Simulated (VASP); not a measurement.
Runs of VASP 6.6.1 on Al2Zn. The structure is that of space group P-3m1 (No. 164), or close to it. The cells are those of the table. 

```tsv
cell	further INCAR settings	gap on the mesh (eV)	pressure (GPa)	largest force (eV/Å)
a = 2.862, b = 2.862, c = 5.880 Å, angles 90.0, 90.0, 120.0°, 3 atoms	ALGO = Fast; EDIFF = 1e-07; NBANDS = 16	none	(c)	0.17
a = 2.535, b = 2.535, c = 6.843 Å, angles 90.0, 90.0, 120.0°, 3 atoms	ALGO = Fast; EDIFF = 1e-06; NBANDS = 16	none	25.6	0.12
a = 2.777, b = 2.777, c = 5.705 Å, angles 90.0, 90.0, 120.0°, 3 atoms	ALGO = Fast; EDIFF = 1e-06; NBANDS = 16	none	27.1	0.18
a = 2.614, b = 2.614, c = 7.054 Å, angles 90.0, 90.0, 120.0°, 3 atoms	ALGO = Fast; EDIFF = 1e-06; NBANDS = 16	none	(a)	0.06
a = 2.535, b = 2.535, c = 7.495 Å, angles 90.0, 90.0, 120.0°, 3 atoms	ALGO = Fast; EDIFF = 1e-06; NBANDS = 16	none	14.8	0.07
a = 2.614, b = 2.614, c = 6.441 Å, angles 90.0, 90.0, 120.0°, 3 atoms	ALGO = Fast; EDIFF = 1e-06; NBANDS = 16	none	23.5	0.11
a = 2.694, b = 2.694, c = 6.062 Å, angles 90.0, 90.0, 120.0°, 3 atoms	ALGO = Fast; EDIFF = 1e-06; NBANDS = 16	none	(b)	0.04
a = 2.460, b = 2.460, c = 7.271 Å, angles 90.0, 90.0, 120.0°, 3 atoms	ALGO = Fast; EDIFF = 1e-06; NBANDS = 16	none	30.6	0.13
```

Alike in all rows: task single point; level LDA; potentials or basis VASP PAW LDA potentials, release 64 (Al, Zn); no spin polarisation; k mesh 18 × 18 × 8; cutoff (eV) 520; smearing gaussian 0.15 eV.

Q: Estimate the missing entries.

A: (a) 11.0; (b) 24.1; (c) 12.3.

Caveats: the stress differs along the axes, from 9 to 18 GPa (at least some runs); the stress differs along the axes, from 14 to 32 GPa (at least some runs); the stress differs along the axes, from 22 to 37 GPa (at least some runs); the stress differs along the axes, from 3 to 15 GPa (at least some runs); the stress differs along the axes, from -0 to 22 GPa (at least some runs); the cell stands under pressure (at least some runs); the stress differs along the axes, from 22 to 29 GPa (at least some runs).

A gap of «none» marks levels without a gap at the run's occupations.

Time and hardware: 8 timed runs behind this (LDA single point; inputs of 3 atoms) took 60 to 92 s of wall time each (median 68 s), on one MPI rank of AMD EPYC 9R45 (Zen 5). Launch command: `mpirun -np 1 vasp_std > vasp.out`. The hosts were shared, so the times are rough.
